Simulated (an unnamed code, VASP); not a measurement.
# TiBe2 in VASP and in the unnamed code

```xyz
3
Lattice="0.0000 2.7686 2.7686 2.7686 0.0000 2.7686 2.7686 2.7686 0.0000" Properties=species:S:1:pos:R:3 pbc="T T T"
Ti    0.0000    0.0000    0.0000
Be    1.3843    1.3843    1.3843
Be    4.1529    4.1529    4.1529
```

Alike in both runs: task relaxation of cell and atoms; functional PBE; k mesh 14 × 14 × 14; occupations gaussian, width 0.1 eV; no spin polarisation.

```csv
,VASP,unnamed code
version,VASP 6.6.1,unnamed code
potentials or method,"VASP PAW PBE potentials, release 64 (Ti_sv, Be)","scalar-relativistic, plane waves, PAW"
plane-wave cutoff (eV),600,420
valence electrons in the cell,16,16
```

|  | VASP | unnamed code | unnamed code less VASP |
| --- | --- | --- | --- |
| gap on the k mesh at the Fermi level, each at its own relaxed structure (eV) | none | none | - |
| relaxed volume (Å³/atom) | 14.10 | 14.11 | +0.007 |
| relaxed length of the cell vector where the two differ most in proportion (Å) | 3.911 | 3.912 | +0.0007 |

A gap of «none» marks a metal or a gap that the smearing closes.

Time and hardware:

|  | VASP | unnamed code |
| --- | --- | --- |
| wall time | not given | 21 s |
| run on | 1 core | 1 thread |
| processor | Intel Xeon 8481C | Arm Neoverse N1 |
| launch command | `mpirun -np 1 vasp_std > vasp.out` | `dft run input.yaml --threads 1 --pin off --max-ram 2560MiB --backend cpu --events-out ev --progress --plain --runs-dir out` |

Each time is that of a single run on a host shared with other jobs, which can slow it. The unnamed code's time covers its whole relaxation, of 3 steps. The unnamed code was a development build. These times show the scale of the cost.
